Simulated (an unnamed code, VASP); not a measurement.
**RuSe in VASP and in the unnamed code**

The input INCAR:

```
ALGO = Normal
EDIFF = 1E-6
ENCUT = 500
GGA = PE
GGA_COMPAT = F
ISIF = 2
ISMEAR = -1
LASPH = T
LCHARG = T
LELF = T
LREAL = F
LVHAR = T
LWAVE = F
NBANDS = 17
NELM = 120
PREC = Accurate
SIGMA = 0.15
```

Contents of KPOINTS:

```
k-points
0
Gamma
  3 3 3
```

Contents of POSCAR:

```
RuSe
1.0
    2.6850530000     -0.0838780000      0.0266740000
   -0.0838780000      2.8774500000     -0.0972070000
    0.0266740000     -0.0972070000      2.7709340000
Ru Se
1 1
Direct
    0.1343390000      0.4574950000      0.1013310000
    0.6733480000      0.9462280000      0.6118640000
```

Input for the unnamed code:

```yaml
crystal:
  lattice:
  - [2.685053, -0.083878, 0.026674]
  - [-0.083878, 2.87745, -0.097207]
  - [0.026674, -0.097207, 2.770934]
  atoms:
  - symbol: Ru
    position: [0.134339, 0.457495, 0.101331]
  - symbol: Se
    position: [0.673348, 0.946228, 0.611864]
kpoints:
  mp_grid:
    grid: [3, 3, 3]
    shift: [0.0, 0.0, 0.0]
hamiltonian:
  xc: pbe
  dispersion: none
  pseudopotentials:
    kind: all_electron
    lapw: {basis_error: 0.025 meV}
magnetization: {spin_polarized: false}
scf:
  occupations: {method: fermi_dirac, width: 0.15 eV}
  convergence: {dr2_threshold: 2e-10 eV}
  max_iter: 300
  n_bands: 48
output: {forces: true, stress: true}
```

Alike in both runs: task single point; functional PBE; k mesh 3 × 3 × 3; no spin polarisation.

|  | VASP | unnamed code |
| --- | --- | --- |
| version | VASP 6.6.1 | unnamed-code development build |
| potentials or method | VASP PAW PBE potentials, release 64 (Ru_pv, Se), cutoff 500 eV | all-electron full-potential LAPW, scalar-relativistic |
| occupations | fermi-dirac, width 0.15 eV | fermi-dirac |

```tsv
	VASP	unnamed code	unnamed code less VASP
rms of the force components (eV/Å)	0.925	0.909	-0.0155
```

Atom by atom the forces differ by 0.016 eV/Å (rms over components). The unnamed code ran all-electron here, and VASP with PAW potentials.

The k mesh is coarse, so the values compare programs but aren't converged.
